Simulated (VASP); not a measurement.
Input of a VASP 6.6.1 run:

INCAR

```
SYSTEM = Cr
PREC = Accurate
ENCUT = 500
EDIFF = 1E-6
ISMEAR = -1
SIGMA = 0.1
LREAL = .False.
LASPH = .True.
NELM = 200
ALGO = Normal
ISIF = 2
LWAVE = .False.
LCHARG = .True.
ISPIN = 2
MAGMOM = 1 -1
LORBIT = 11
LMAXMIX = 4
GGA = PE
LELF = .True.
LVHAR = .True.
NBANDS = 23
GGA_COMPAT = .False.
```

Contents of KPOINTS:

```
regular mesh
0
Gamma
  6 6 6
  0 0 0
```

The input POSCAR:

```
Cr
1.0
    2.8410600000      0.0125170000     -0.0001780000
    0.0125170000      2.8702390000      0.0175430000
   -0.0001780000      0.0175430000      2.8965840000
Cr
2
Direct
    0.9865590000      0.9977020000      0.0141090000
    0.5171910000      0.5084060000      0.4860960000
```

Potentials or basis: VASP PAW PBE potentials, release 64 (Cr_pv).

The run is started by

```sh
$ cat potpaw_PBE.64/Cr_pv/POTCAR > POTCAR
$ mpirun -np 1 vasp_std > vasp.out
```

Task: What does it give for the pressure?

Result: -1.0 GPa.

Task: Predict the net moment.

Result: 0.00 μB per cell.

Task: Predict the largest force.

Result: 0.676 eV/Å.

Task: What does it give for the band gap on the k mesh?

Result: Zero (filled and empty bands overlap).

Forces on the atoms (eV/Å):
```
Cr   0.479  0.169 -0.447
Cr  -0.479 -0.169  0.447
```

Caveat: the k points lie up to 0.37 Å⁻¹ apart, too coarse for converged energies and pressures of a metal; an empty level that is flat over the whole mesh can mark a ghost state of the potentials, or a narrow d or f band; the antiferromagnetic order is the one typed at the start, and another may lie lower.

The PBE single point behind this (2 atoms in its input) took 71 s of wall time on one MPI rank of Intel Xeon 8481C. The machine was shared, so the time is rough.
